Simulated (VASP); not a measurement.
A run of VASP 6.6.1 is set up as follows.

Contents of INCAR:

```
SYSTEM = MgCd2S3
PREC     = Accurate       ! precision mode
ENCUT    = 600            ! plane-wave cutoff, eV
EDIFF    = 1E-7           ! SCF threshold, eV
ISMEAR   = 0              ! smearing method
SIGMA    = 0.02           ! smearing width, eV
LREAL    = .False.        ! projectors in reciprocal space
LASPH    = .True.         ! aspherical terms in the spheres
NELM     = 100            ! most SCF steps
ALGO     = Normal         ! electronic algorithm
ISIF     = 3              ! what is computed and relaxed
LWAVE    = .False.        ! write WAVECAR
LCHARG   = .False.        ! write CHGCAR
GGA      = PE             ! functional
IBRION   = 2              ! ionic algorithm
NSW      = 100            ! ionic steps
EDIFFG   = -0.01          ! ionic threshold
```

KPOINTS

```
regular mesh
0
Gamma
  12 12 4
  0 0 0
```

The input POSCAR:

```
MgCd2S3
1.0
    3.8315933196      0.0000000000      0.0000000000
   -1.9157966598      3.3182571517      0.0000000000
    0.0000000000      0.0000000000      9.3966595155
Mg Cd S
1 2 3
Direct
    0.0000000000      0.0000000000      0.5000000000
    0.6666666667      0.3333333333      0.8283221205
    0.3333333333      0.6666666667      0.1716778795
    0.3333333333      0.6666666667      0.6555751617
    0.6666666667      0.3333333333      0.3444248383
    0.0000000000      0.0000000000      0.0000000000
```

Potentials or basis: VASP PAW PBE potentials, release 64 (Mg, Cd, S).

Command:

```bash
$ cat potpaw_PBE.64/Mg/POTCAR potpaw_PBE.64/Cd/POTCAR potpaw_PBE.64/S/POTCAR > POTCAR
$ mpirun -np 1 vasp_std > vasp.out
```

Q: Predict the relaxed volume.

A: 19.87 Å³/atom.

Q: Estimate the space group after relaxing (to 0.1 Å).

A: P-3m1 (No. 164).

Q: Estimate the relaxed cell.

A: a = 3.829 Å, b = 3.829 Å, c = 9.389 Å, α = 90.00°, β = 90.00°, γ = 120.00°.

Step by step:
```tsv
step	energy change (eV)	largest force (eV/Å)	pressure (GPa)	volume (Å³)
1	0.0000	0.0352	-0.15	119.47
2	-0.0003	0.0193	0.04	119.15
3	-0.0003	0.0187	0.05	119.14
4	-0.0003	0.0067	0.01	119.19
```

Run time: the PBE cell relaxation behind this (6 atoms in its input) took 6 min of wall time on one MPI rank of Intel Xeon 6975P-C (Granite Rapids). The host was shared with other jobs.
